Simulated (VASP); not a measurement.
A run of VASP 6.6.1 is set up as follows.

Contents of INCAR:

```
SYSTEM = Pb
PREC = Accurate
ENCUT = 600
EDIFF = 1E-6
ISMEAR = -1
SIGMA = 0.05
LREAL = .False.
LASPH = .True.
NELM = 60
ALGO = Normal
ISIF = 3
LWAVE = .False.
LCHARG = .False.
GGA = PE
IBRION = 2
NSW = 60
EDIFFG = -0.005
PSTRESS = 2.5
```

KPOINTS

```
regular mesh
0
Gamma
  13 13 13
  0 0 0
```

File POSCAR:

```
Pb
1.0
   -3.0999516821      3.0999516821      1.7049734252
    3.0999516821     -3.0999516821      1.7049734252
    3.0999516821      3.0999516821     -1.7049734252
Pb
2
Direct
   -0.3750000000     -0.1250000000     -0.2500000000
    0.3750000000      0.1250000000      0.2500000000
```

Potentials or basis: VASP PAW PBE potentials, release 64 (Pb_d).

Launch:

```console
$ cat potpaw_PBE.64/Pb_d/POTCAR > POTCAR
$ mpirun -np 1 vasp_std > vasp.out
```

Problem. Predict the space group after relaxing (to 0.1 Å).

Solution. I4_1/amd (No. 141).

Problem. Predict the band gap on the k mesh.

Solution. Zero (bands 14 and 15 overlap by 2.99 eV).

Problem. Estimate the relaxed volume.

Solution. 33.10 Å³/atom.

Problem. Estimate the relaxed cell.

Solution. a = 4.750 Å, b = 4.750 Å, c = 4.750 Å, α = 97.15°, β = 97.15°, γ = 138.69°.

Step by step:
```tsv
step	energy change (eV)	largest force (eV/Å)	pressure (GPa)	volume (Å³)
1	0.0000	0.0000	0.63	65.54
2	-0.0048	0.0000	0.19	66.28
3	-0.0060	0.0000	-0.01	66.66
4	-0.0061	0.0000	-0.05	66.75
5	-0.0068	0.0000	0.16	66.34
6	-0.0067	0.0000	0.19	66.21
7	-0.0059	0.0000	0.40	65.94
8	-0.0066	0.0000	0.26	66.16
9	-0.0066	0.0000	0.26	66.18
10	-0.0067	0.0000	0.26	66.19
```

Caveat: the cell is relaxed towards a set pressure, so the run minimises the enthalpy, not the energy; spin-orbit coupling is left out, which moves the levels of the heavy elements.

Cost: the PBE cell relaxation behind this (2 atoms in its input) took 15 min of wall time on one MPI rank of Intel Xeon Platinum 8488C (Sapphire Rapids). The host was shared, so the time is rough.
